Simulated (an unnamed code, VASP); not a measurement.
Two plane-wave programs on K3RuW

File INCAR:

```
PREC = Accurate ; ENCUT = 600
EDIFF = 1E-6 ; ISMEAR = 0
SIGMA = 0.2 ; LREAL = False
LASPH = True ; NELM = 100
ALGO = Normal ; ISIF = 3
LWAVE = False ; LCHARG = False
GGA = PE ; IBRION = 2
NSW = 36 ; EDIFFG = -0.08
```

KPOINTS

```
regular mesh
0
Gamma
  4 4 2
```

File POSCAR:

```
K3RuW
1.0
    4.5568237900      0.0000000000      0.0000000000
   -2.2784118900      3.9463251600      0.0000000000
    0.0000000000      0.0000000000      8.7873580500
K Ru W
3 1 1
Direct
    0.3333333300      0.6666666700      0.1874672800
    0.3333333300      0.6666666700      0.8125327200
    0.6666666700      0.3333333300      0.5000000000
    0.6666666700      0.3333333300      0.0000000000
    0.0000000000      0.0000000000      0.0000000000
```

Input for the unnamed code:

```yaml
crystal:
  lattice:
    - [4.55682379, 0.0, 0.0]
    - [-2.27841189, 3.94632516, 0.0]
    - [0.0, 0.0, 8.78735805]
  atoms:
    - { symbol: K, position: [0.33333333, 0.66666667, 0.18746728] }
    - { symbol: K, position: [0.33333333, 0.66666667, 0.81253272] }
    - { symbol: K, position: [0.66666667, 0.33333333, 0.5] }
    - { symbol: Ru, position: [0.66666667, 0.33333333, 0.0] }
    - { symbol: W, position: [0.0, 0.0, 0.0] }
basis:
  ecutwfc: 420
kpoints:
  mp_grid: { grid: [4, 4, 2] }
hamiltonian:
  xc: pbe
scf:
  occupations: { method: gaussian, width: 0.2 }
  lower_state_search: "off"
output:
  forces: true
  stress: true
  eigenvalues: true
relax:
  adjacent_minimum: "off"
  f_tol: 0.08
  max_steps: 16
  cell: { stress_tol: 0.8 }
```

Alike in both runs: task relaxation of cell and atoms; functional PBE; k mesh 4 × 4 × 2; occupations gaussian, width 0.2 eV; no spin polarisation.

|  | VASP | unnamed code |
| --- | --- | --- |
| version | VASP 6.6.1 | unnamed code |
| potentials or method | VASP PAW PBE potentials, release 64 (K_sv, Ru_pv, W_sv), cutoff 600 eV | scalar-relativistic, plane waves, PAW |
| valence electrons in the cell | 55 | 57 |

|  | VASP | unnamed code | unnamed code less VASP |
| --- | --- | --- | --- |
| gap on the k mesh at the Fermi level, each at its own relaxed structure (eV) | none | none | - |
| relaxed volume (Å³/atom) | 42.70 | 41.35 | -1.351 |
| relaxed length of the cell vector where the two differ most in proportion (Å) | 14.101 | 13.778 | -0.3227 |

A gap of «none» marks a metal or a gap that the smearing closes. VASP's potentials hold 55 valence electrons a cell and the unnamed code's 57, so a difference there can come from the potentials and not from the codes.

The k mesh is coarse, so the values compare programs but aren't converged. Neither program's run includes spin-orbit coupling. Noted on VASP's run: the volume moved by over 15 %.

How long it took:

|  | unnamed code | VASP |
| --- | --- | --- |
| wall time | 38 s | not given |
| run on | 1 thread | 1 core |
| processor | Intel Xeon 6975P-C (Granite Rapids) | Intel Xeon 6975P-C (Granite Rapids) |
| launch command | `dft run input.yaml --threads 1 --pin off --max-ram 2560MiB --backend cpu --events-out ev --progress --plain --runs-dir out` | `mpirun -np 1 vasp_std > vasp.out` |

Each time is that of a single run on a shared host, so it is rough. The unnamed code's time covers its whole relaxation, of 16 steps. The unnamed code was a development build.
